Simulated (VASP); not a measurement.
MoRu5, 6 atoms in the cell. It takes space group P-6m2 (No. 187, hexagonal). Conventional cell: a = 2.738 Å, b = 2.738 Å, c = 13.035 Å, α = 90.00°, β = 90.00°, γ = 120.00°. Mo (site symmetry -6m2) has 6 Ru at 2.74 Å and 6 Mo at 2.74 Å within 3.6 Å. Within 3.5 Å of Ru (site symmetry -6m2) lie 12 Ru at 2.65 to 2.74 Å. Ru (site symmetry 3m) has 9 Ru at 2.67 to 2.74 Å and 3 Mo at 2.74 Å within 3.5 Å. Within 3.5 Å of Ru (site symmetry 3m) lie 12 Ru at 2.65 to 2.74 Å. 

```yaml
Program: VASP 6.6.1
Task: single point
Functional: PBE
Potentials_or_basis: VASP PAW PBE potentials, release 64 (Mo_sv, Ru_pv)
Cutoff: 520 eV
k_mesh: 18 × 18 × 4
Occupations: gaussian, width 0.1 eV
Spin: no spin polarisation
Dipole_correction: no
Further_INCAR_settings: ALGO = Fast; EDIFF = 1e-06; NBANDS = 51
```

Potentials or basis: VASP PAW PBE potentials, release 64 (Mo_sv, Ru_pv).

Launch:

```console
$ cat potpaw_PBE.64/Mo_sv/POTCAR potpaw_PBE.64/Ru_pv/POTCAR > POTCAR
$ mpirun -np 1 vasp_std > vasp.out
```

Hardware: 1 thread of Intel(R) Xeon(R) Platinum 8259CL CPU @ 2.50GHz (Skylake/Cascade Lake), on a shared host.

Question: How long does it take, and how much memory?

Answer: Wall time 9.7 min on 1 thread of Intel(R) Xeon(R) Platinum 8259CL CPU @ 2.50GHz (Skylake/Cascade Lake), on a shared host, peak memory 0.46 GiB. Counts: scf iterations 21, k points 111.
